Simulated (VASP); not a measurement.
# HBr (P1) in VASP: further runs

Runs on HBr. Level: LDA. Tasks: single point.

All numbers are computed with VASP 6.6.1; they aren't measurements. Logs are shortened: lines on timing, memory, paths and dates and some standing lists are left out, and cuts for length are marked.

## (1) The cell of the first run

The typed cell holds 4 atoms: a = 4.094 Å, b = 4.094 Å, c = 5.614 Å, α = 90.00°, β = 90.00°, γ = 83.27°.

## (2) Single point, LDA

INCAR reads:

```
PREC = Accurate
ENCUT = 400
EDIFF = 1E-6
ISMEAR = -1
SIGMA = 0.08
LREAL = False
LASPH = True
NELM = 120
ALGO = Normal
ISIF = 2
LWAVE = False
LCHARG = True
GGA = CA
LELF = True
LVHAR = True
NBANDS = 16
GGA_COMPAT = False
```

KPOINTS reads:

```
regular mesh
0
Gamma
  5 5 4
```

POSCAR reads:

```
HBr
1.0
    3.0600000000     -2.7200000000      0.0000000000
    3.0600000000      2.7200000000      0.0000000000
    0.0000000000      0.0000000000      5.6140000000
H Br
2 2
Direct
    0.9890228554      0.0414967525      0.1839348058
    0.0526125000      0.9017345588      0.7218070894
    0.7508947304      0.2472042892      0.0030174564
    0.2485802696      0.7535118873      0.4963801211
```

Potentials or basis: VASP PAW LDA potentials, release 64 (H, Br).

Command:

```bash
$ cat potpaw_LDA.64/H/POTCAR potpaw_LDA.64/Br/POTCAR > POTCAR
$ mpirun -np 1 vasp_std > vasp.out
```

OUTCAR:

```text
PREC = Accurate
   ENCUT = 400
   EDIFF = 1E-6
   ISMEAR = -1
   LREAL = False
   LASPH = True
   NELM = 120
   ISIF = 2
   GGA = CA

 ion  position               nearest neighbor table
   1  0.989  0.041  0.184-   3 1.58
   2  0.053  0.902  0.722-   4 1.58
   3  0.751  0.247  0.003-   1 1.58
   4  0.249  0.754  0.496-   2 1.58

  LATTYP: Found a base centered orthorhombic cell.
 ALAT       =     5.4400000000
 B/A-ratio  =     1.1250000000
 C/A-ratio  =     1.0319852941

  Lattice vectors:

 A1 = (  -3.0600000000,  -2.7200000000,   0.0000000000)
 A2 = (   3.0600000000,  -2.7200000000,   0.0000000000)
 A3 = (   0.0000000000,   0.0000000000,   5.6140000000)

Analysis of symmetry for initial positions (statically):
=====================================================================
 Subroutine PRICEL returns:
 Original cell was already a primitive cell.

 Routine SETGRP: Setting up the symmetry group for a
 base centered orthorhombic supercell.

 Subroutine GETGRP returns: Found  1 space group operations
 (whereof  1 operations were pure point group operations)
 out of a pool of  8 trial point group operations.

The static configuration has the point symmetry C_1 .

Analysis of symmetry for dynamics (positions and initial velocities):
=====================================================================
 Subroutine PRICEL returns:
 Original cell was already a primitive cell.

 Routine SETGRP: Setting up the symmetry group for a
 base centered orthorhombic supercell.

 Subroutine GETGRP returns: Found  1 space group operations
 (whereof  1 operations were pure point group operations)
 out of a pool of  8 trial point group operations.

The dynamic configuration has the point symmetry C_1 .

 Subroutine INISYM returns: Found  1 space group operations
 (whereof  1 operations are pure point group operations),
 and found     1 'primitive' translations

----------------------------------------------------------------------------------------

                                     Primitive cell

  volume of cell :      93.4529

  direct lattice vectors                    reciprocal lattice vectors
     3.060000000 -2.720000000  0.000000000     0.163398693 -0.183823529  0.000000000
     3.060000000  2.720000000  0.000000000     0.163398693  0.183823529  0.000000000
     0.000000000  0.000000000  5.614000000     0.000000000  0.000000000  0.178126113

  length of vectors
     4.094142157  4.094142157  5.614000000     0.245947602  0.245947602  0.178126113

  position of ions in fractional coordinates (direct lattice)
     0.989022855  0.041496753  0.183934806
     0.052612500  0.901734559  0.721807089
     0.750894730  0.247204289  0.003017456
     0.248580270  0.753511887  0.496380121

  ion indices of the primitive-cell ions
   primitive index   ion index
                 1           1
                 2           2
                 3           3
                 4           4

----------------------------------------------------------------------------------------

 KPOINTS: regular mesh

Automatic generation of k-mesh.
 Grid dimensions read from file:
 generate k-points for:    5    5    4

 Generating k-lattice:

  Cartesian coordinates                     Fractional coordinates (reciprocal lattice)
     0.032679739 -0.036764706  0.000000000     0.200000000 -0.000000000  0.000000000
     0.032679739  0.036764706  0.000000000    -0.000000000  0.200000000  0.000000000
     0.000000000  0.000000000  0.044531528     0.000000000  0.000000000  0.250000000

  Length of vectors
     0.049189520  0.049189520  0.044531528

  Shift w.r.t. Gamma in fractional coordinates (k-lattice)
     0.000000000  0.000000000  0.000000000

 Subroutine IBZKPT returns following result:
 ===========================================

 Found     51 irreducible k-points:

 Following reciprocal coordinates:
            Coordinates               Weight
  0.000000  0.000000  0.000000      1.000000
  0.200000 -0.000000  0.000000      2.000000
  0.000000 -0.200000  0.000000      2.000000
  0.400000 -0.000000  0.000000      2.000000
  0.000000 -0.400000  0.000000      2.000000
  0.200000  0.200000  0.000000      2.000000
[... 16 lines left out ...]
  0.200000  0.200000  0.250000      2.000000
 -0.200000 -0.200000  0.250000      2.000000
 [... further k-points ...]
   k-points           NKPTS =     51   k-points in BZ     NKDIM =     51   number of bands    NBANDS=     16
   number of dos      NEDOS =    301   number of ions     NIONS =      4
   total plane-waves  NPLWV =  31360
   dimension x,y,z NGX =    28 NGY =   28 NGZ =   40
   dimension x,y,z NGXF=    56 NGYF=   56 NGZF=   80
   ions per type =               2   2
   NGX,Y,Z   is equivalent  to a cutoff of  11.37, 11.37, 11.85 a.u.
   NGXF,Y,Z  is equivalent  to a cutoff of  22.74, 22.74, 23.69 a.u.
 SYSTEM =  unknown system
   PREC   = accura    normal or accurate (medium, high low for compatibility)
   ISTART =      0    job   : 0-new  1-cont  2-samecut
   ICHARG =      2    charge: 1-file 2-atom 10-const
   ISPIN  =      1    spin polarized calculation?
   LNONCOLLINEAR =      F non collinear calculations
   LSORBIT =      F    spin-orbit coupling
   LASPH  =      T    aspherical Exc in radial PAW
   ENCUT  =  400.0 eV  29.40 Ry    5.42 a.u.   6.68  6.68  9.16*2*pi/ulx,y,z
   NELM   =    120;   NELMIN=  2; NELMDL= -5     # of ELM steps
   EDIFF  = 0.1E-05   stopping-criterion for ELM
   LREAL  =      F    real-space projection
   EDIFFG = 0.1E-04   stopping-criterion for IOM
   NSW    =      0    number of steps for IOM
   IBRION =     -1    ionic relax: 0-MD 1-quasi-New 2-CG
   NFREE  =      0    steps in history (QN), initial steepest desc. (CG)
   ISIF   =      2    stress and relaxation
   ISYM   =      2    0-nonsym 1-usesym 2-fastsym
   POTIM  = 0.5000    time-step for ionic-motion
   TEBEG  =    0.0;   TEEND  =   0.0 temperature during run
   PSTRESS=    0.0 pullay stress
   NELECT =      16.0000    total number of electrons
   NUPDOWN=      -1.0000    fix difference up-down
   EMIN   =  10.00;   EMAX   =-10.00  energy-range for DOS
   EFERMI =   0.00;   METHOD = LEGACY
   ISMEAR =    -1;   SIGMA  =   0.08  broadening in eV -4-tet -1-fermi 0-gaus
   EFERMI_NEDOS =   21; number of points for ismear=-14 and -15
   IALGO  =     38    algorithm
   IMIX   =      4    mixing-type and parameters
     AMIX     =   0.40;   BMIX     =  1.00
     AMIX_MAG =   1.60;   BMIX_MAG =  1.00
  volume/ion in A,a.u.               =      23.36       157.66
  Fermi-wavevector in a.u.,A,eV,Ry     =   0.909042  1.717840 11.243273  0.826357
  Thomas-Fermi vector in A             =   2.033040
   LORBIT       =      0    0 simple, 1 ext, 2 COOP (PROOUT), +10 PAW based schemes
   GGA     = CA    functional components
   LHFCALC =     F    Hartree Fock is set to
   AEXX    =    0.0000 exact exchange contribution
   IVDW    =     0    specifies the selected vdW correction
   LEPSILON=     F    determine dielectric tensor
   LRPA    =     F    only Hartree local field effects (RPA)
 non-spin polarized calculation
  energy-cutoff  :      400.00
  volume of cell :       93.45
 maximum number of plane-waves:      1709
   NGX = 13   NGY = 13   NGZ = 19

 number of electron      16.0000000 magnetization

 Free energy of the ion-electron system (eV)
  ---------------------------------------------------
  ext. energy  EPLUGINS =         0.00000000
  ---------------------------------------------------
  free energy    TOTEN  =       -11.82802479 eV

  energy without entropy =      -11.82802479  energy(sigma->0) =      -11.82802479

 E-fermi :  -0.3339     XC(G=0):  -7.6785

 val. band max:       -1.9713968552   @ k =   0.0000   0.0000   0.0000
 cond. band min:       1.5886104242   @ k =   0.0000   0.0000   0.0000
 fundamental gap:      3.5600072794
 Fermi energy:        -0.3338624273

 k-point     1 :       0.0000    0.0000    0.0000
  band No.  band energies     occupation
      1     -15.9934      2.00000
      2     -15.3659      2.00000
      3      -6.5650      2.00000
      4      -5.5590      2.00000
      5      -2.5921      2.00000
      6      -2.5175      2.00000
[... 8 lines left out ...]
     15       9.4918      0.00000
     16       9.9028      0.00000

 k-point     2 :       0.2000   -0.0000    0.0000
  band No.  band energies     occupation
      1     -15.9177      2.00000
      2     -15.3826      2.00000
      3      -6.4792      2.00000
      4      -5.6640      2.00000
      5      -2.9858      2.00000
      6      -2.7307      2.00000
[... 8 lines left out ...]
     15       9.2863      0.00000
     16       9.5411      0.00000

 k-point     3 :       0.0000   -0.2000    0.0000
  band No.  band energies     occupation
      1     -15.9187      2.00000
      2     -15.3847      2.00000
      3      -6.4586      2.00000
      4      -5.6369      2.00000
      5      -2.9342      2.00000
      6      -2.8480      2.00000
[... 8 lines left out ...]
     15       9.1880      0.00000
     16       9.4152      0.00000

 k-point     4 :       0.4000   -0.0000    0.0000
  band No.  band energies     occupation
      1     -15.7606      2.00000
      2     -15.4427      2.00000
      3      -6.3476      2.00000
      4      -5.8294      2.00000
      5      -3.5444      2.00000
      6      -3.1963      2.00000
[... 8 lines left out ...]
     15       8.5251      0.00000
     16       9.0432      0.00000
[... 324 lines left out ...]
 k-point    22 :      -0.0000    0.4000   -0.2500
  band No.  band energies     occupation
      1     -15.7154      2.00000
      2     -15.4945      2.00000
      3      -6.3801      2.00000
      4      -5.9037      2.00000
      5      -3.4058      2.00000
      6      -3.0471      2.00000
[... 8 lines left out ...]
     15       8.7969      0.00000
     16       9.1179      0.00000

 k-point    23 :       0.2000    0.2000    0.2500
  band No.  band energies     occupation
      1     -15.8122      2.00000
      2     -15.4382      2.00000
      3      -6.3381      2.00000
      4      -5.7750      2.00000
      5      -3.2245      2.00000
      6      -2.9427      2.00000
[... 8 lines left out ...]
     15       8.5415      0.00000
     16       9.2976      0.00000

 k-point    24 :      -0.2000   -0.2000    0.2500
  band No.  band energies     occupation
      1     -15.8107      2.00000
      2     -15.4400      2.00000
      3      -6.3091      2.00000
      4      -5.8061      2.00000
      5      -3.2361      2.00000
      6      -2.9455      2.00000
[... 8 lines left out ...]
     15       8.6660      0.00000
     16       9.3370      0.00000

 [... further k-points ...]

------------------------ aborting loop because EDIFF is reached ----------------------------------------

  FORCE on cell =-STRESS in cart. coord.  units (eV):
  Direction    XX          YY          ZZ          XY          YZ          ZX
  --------------------------------------------------------------------------------------
  -------------------------------------------------------------------------------------
  Total       -0.6342173     -3.5045489     -4.0052780      0.2071463     -0.0336756      0.1257089
  in kB      -10.8731640    -60.0827742    -68.6673863      3.5513624     -0.5773424      2.1551808
  external PRESSURE =     -46.5411081 kB  Pullay stress =       0.0000000 kB

 VOLUME and BASIS-vectors are now :
 -----------------------------------------------------------------------------
  energy-cutoff  :      400.00
  volume of cell :       93.45
      direct lattice vectors                 reciprocal lattice vectors
     3.060000000 -2.720000000  0.000000000     0.163398693 -0.183823529  0.000000000
     3.060000000  2.720000000  0.000000000     0.163398693  0.183823529  0.000000000
     0.000000000  0.000000000  5.614000000     0.000000000  0.000000000  0.178126113

 POSITION                                       TOTAL-FORCE (eV/Angst)
 -----------------------------------------------------------------------------------
      3.15339     -2.57727      1.03261        -0.127465      1.062334     -0.560087
      2.92030      2.30961      4.05222         0.191544     -0.543948     -1.202611
      3.05418     -1.37004      0.01694         0.074442     -1.435811      0.696105
      3.06640      1.37341      2.78668        -0.138521      0.917425      1.066593
 -----------------------------------------------------------------------------------
    total drift:                               -0.000042      0.000182      0.000487

  FREE ENERGIE OF THE ION-ELECTRON SYSTEM (eV)
  ---------------------------------------------------
  free  energy   TOTEN  =       -11.8280247857 eV

  energy  without entropy=      -11.8280247856  energy(sigma->0) =      -11.82802479
```

Run time: 37 s. Hardware: 1 thread of Intel Xeon 8481C, shared host; peak memory 0.18 GiB.

What came out:

* Free energy: -11.8280 eV
* Pressure: -4.7 GPa
* Largest force: 1.597 eV/Å
* Band gap on the k mesh: 3.56 eV

Forces in eV/Å, atoms in the order of the input:
```
H   -0.127  1.062 -0.560
H    0.192 -0.544 -1.203
Br   0.074 -1.436  0.696
Br  -0.139  0.917  1.067
```

Levels at points of the mesh, in eV from the valence-band top:
```
           k point  band 6  band 7  band 8  band 9  band 10  band 11
(0.00, 0.00, 0.00)   -0.55   -0.46    0.00    3.56     5.14     6.32
(0.00, 0.00, 0.50)   -0.91   -0.31   -0.25    5.48     5.70     7.24
```

Caveat: the stress differs along the axes, from -7 to -1 GPa; forces of over 1 eV/Å act on the atoms, so gaps and moduli don't describe the material at rest.

(Continued in part 2 of 2.)
